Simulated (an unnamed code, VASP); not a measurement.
## One calculation of BaO, two programs

The input INCAR:

```
ALGO     = Normal         # electronic algorithm
EDIFF    = 1E-8           # SCF threshold, eV
ENCUT    = 520            # plane-wave cutoff, eV
GGA      = CA             # functional
GGA_COMPAT= F            
ISIF     = 2              # what is computed and relaxed
ISMEAR   = -1             # smearing method
LASPH    = T              # aspherical terms in the spheres
LCHARG   = F              # write CHGCAR
LEFG     = T            
LREAL    = F              # projectors in reciprocal space
LWAVE    = F              # write WAVECAR
NBANDS   = 15             # bands
NELM     = 120            # most SCF steps
PREC     = Accurate       # precision mode
SIGMA    = 0.02           # smearing width, eV
```

KPOINTS

```
k-points
0
Gamma
  8 8 8
```

The input POSCAR:

```
BaO
1.0
    0.0000000000      2.6938617990      2.6938617990
    2.6938617990      0.0000000000      2.6938617990
    2.6938617990      2.6938617990      0.0000000000
Ba O
1 1
Direct
    0.0000000000      0.0000000000      0.0000000000
    0.5000000000      0.5000000000      0.5000000000
```

Input for the unnamed code:

```yaml
crystal:
  lattice:
    - [0.0, 2.693861799, 2.693861799]
    - [2.693861799, 0.0, 2.693861799]
    - [2.693861799, 2.693861799, 0.0]
  atoms:
    - { symbol: Ba, position: [0.0, 0.0, 0.0] }
    - { symbol: O, position: [0.5, 0.5, 0.5] }
kpoints:
  mp_grid: { grid: [8, 8, 8] }
scf:
  occupations: { method: fermi_dirac, width: 0.02 }
hamiltonian:
  xc: lda
  pseudopotentials: { kind: paw }
output:
  forces: true
  stress: true
  eigenvalues: true
  efg: { contact_densities: true }
```

Change from the starting cell: volume scaled by 0.94, PAW files.

Alike in both runs: task electric field gradients; functional LDA; k mesh 8 × 8 × 8; occupations fermi-dirac, width 0.02 eV; no spin polarisation.

|  | VASP | unnamed code |
| --- | --- | --- |
| version | VASP 6.6.1 | unnamed code |
| potentials or method | VASP PAW LDA potentials, release 64 (Ba_sv, O) | PAW with the unnamed code's default frozen-core files, scalar-relativistic |
| plane-wave cutoff (eV) | 520 | 420 |
| valence electrons in the cell | 16 | 16 |

VASP gave:

```
gap on the k mesh at the Fermi level (eV) : 1.48
pressure (GPa)                            : 4.9
```

Q: What did the unnamed code give for the same quantities?

A: gap on the k mesh at the Fermi level (eV): 1.57; pressure (GPa): 2.3.

LDA's correlation is that of Perdew and Zunger in VASP and of Perdew and Wang (1992) in the unnamed code.

Neither program's run includes spin-orbit coupling.

Time and hardware:

|  | unnamed code | VASP |
| --- | --- | --- |
| wall time | 2.9 s | not given |
| run on | 1 thread | 1 core |
| processor | Intel Xeon Platinum 8488C (Sapphire Rapids) | Intel Xeon 8259CL |
| launch command | `dft run input.yaml --threads 1 --pin off --max-ram 3072MiB --backend cpu --events-out ev --progress --plain --runs-dir out` | `mpirun -np 1 vasp_std > vasp.out` |

Each run was timed once on a host shared with other jobs, which can slow it. A time includes anything else that the run computed. The unnamed code was a development build. These times show the scale of the cost.
